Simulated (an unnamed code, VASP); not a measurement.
**Two plane-wave programs on Te**

File INCAR:

```
SYSTEM = Te
  ALGO = Normal
  EDIFF = 1E-6
  ENCUT = 500
  GGA = RP
  GGA_COMPAT = .False.
  ISIF = 2
  ISMEAR = -1
  LASPH = .True.
  LCHARG = .False.
  LREAL = .False.
  LWAVE = .False.
  NBANDS = 16
  NELM = 120
  PREC = Accurate
  SIGMA = 0.05
```

KPOINTS

```
k-points
0
Gamma
  5 5 5
  0 0 0
```

Contents of POSCAR:

```
Te
1.0
    6.7193259161      0.0000000000      0.0000000000
   -3.3596629580      5.8191069396      0.0000000000
    0.0000000000      0.0000000000      5.9302968956
Te
3
Direct
    0.1748769752      1.0000000000      0.3333333333
    1.0000000000      0.1748769752      0.6666666667
    0.8251230248      0.8251230248      0.0000000000
```

Input for the unnamed code:

```yaml
crystal:
  lattice:
    - [6.7193259161, 0.0, 0.0]
    - [-3.359662958, 5.8191069396, 0.0]
    - [0.0, 0.0, 5.9302968956]
  atoms:
    - { symbol: Te, position: [0.1748769752, 1.0, 0.3333333333] }
    - { symbol: Te, position: [1.0, 0.1748769752, 0.6666666667] }
    - { symbol: Te, position: [0.8251230248, 0.8251230248, 0.0] }
hamiltonian:
  xc: rpbe
  pseudopotentials:
    kind: paw
    paw:
      Te: "pseudopotentials/Te.paw"
basis:
  ecutwfc: 420
  fft_grid_basis: typed
kpoints:
  mp_grid: { grid: [5, 5, 5], shift: [0, 0, 0] }
magnetization:
  spin_polarized: false
scf:
  occupations: { method: fermi_dirac, width: 0.05 }
output:
  stress: true
```

Alike in both runs: task single point; functional RPBE; k mesh 5 × 5 × 5; occupations fermi-dirac, width 0.05 eV; no spin polarisation.

|  | VASP | unnamed code |
| --- | --- | --- |
| version | VASP 6.6.1 | unnamed code |
| potentials or method | VASP PAW PBE potentials, release 64 (Te) | plane waves (420 eV) with PAW, scalar-relativistic |
| plane-wave cutoff (eV) | 500 | 420 |
| valence electrons in the cell | 18 | 48 |

|  | VASP | unnamed code | unnamed code less VASP |
| --- | --- | --- | --- |
| pressure (GPa) | -1.1 | -1.1 | 0.00 |
| traceless stress, the component that is largest in VASP (GPa) | -0.57 | -0.56 | +0.015 |

VASP's potentials were made for PBE, not for RPBE. VASP's potentials hold 18 valence electrons a cell and the unnamed code's 48, so a difference there can come from the potentials and not from the codes.

Spin-orbit coupling is off throughout.
